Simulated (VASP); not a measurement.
Write the native input for VASP 6.6.1 that does the following.

```
Task                   : single point
Functional             : PBEsol
Potentials or basis    : VASP PAW PBE potentials, release 64 (Ti_sv, Al)
Cutoff                 : 520 eV
k mesh                 : 20 × 14 × 14
Occupations            : gaussian, width 0.15 eV
Spin                   : no spin polarisation
Dipole correction      : no
Further INCAR settings : ALGO = Fast; EDIFF = 1e-07; NBANDS = 23
```

The structure of TiAl lies in POSCAR:

```
TiAl
1.0
   -3.1564740774      0.0000000000      0.0000000000
    0.0000000000      3.1564740774      3.1564740774
    0.0000000000      3.1564740774     -3.1564740774
Ti Al
2 2
Direct
    1.0000000000     -0.0044644533      0.0044644533
    1.0000000000      0.4955355467      0.5044644533
    0.5000000000      0.5079202298     -0.0079202298
    0.5000000000      0.0079202298      0.4920797702
```

This cell differs from its parent crystal: atoms displaced along a vibrational mode.

The input as run:

INCAR

```
SYSTEM = TiAl
PREC = Accurate
ENCUT = 520
EDIFF = 1E-7
ISMEAR = 0
SIGMA = 0.15
LREAL = .False.
LASPH = .True.
NELM = 80
ALGO = Fast
ISIF = 2
LWAVE = .False.
LCHARG = .False.
GGA = PS
NBANDS = 23
```

KPOINTS

```
regular mesh
0
Gamma
  20 14 14
  0 0 0
```

Potentials or basis: VASP PAW PBE potentials, release 64 (Ti_sv, Al).

Launch:

```console
$ cat potpaw_PBE.64/Ti_sv/POTCAR potpaw_PBE.64/Al/POTCAR > POTCAR
$ mpirun -np 1 vasp_std > vasp.out
```

It gave:

| Quantity | Value |
| --- | --- |
| Pressure | 0.3 GPa |
| Largest force | 0.517 eV/Å |
| Band gap on the k mesh | zero (bands 15 and 16 overlap by 1.89 eV) |

Caveat: the cell differs from its parent crystal (atoms displaced along a vibrational mode); the PAW data sets were made with another functional, which shifts forces and pressure a little.

Run time: 48 min on 1 thread of Oxide Virtual Turin-like Processor, on a shared host, peak memory 0.76 GiB.
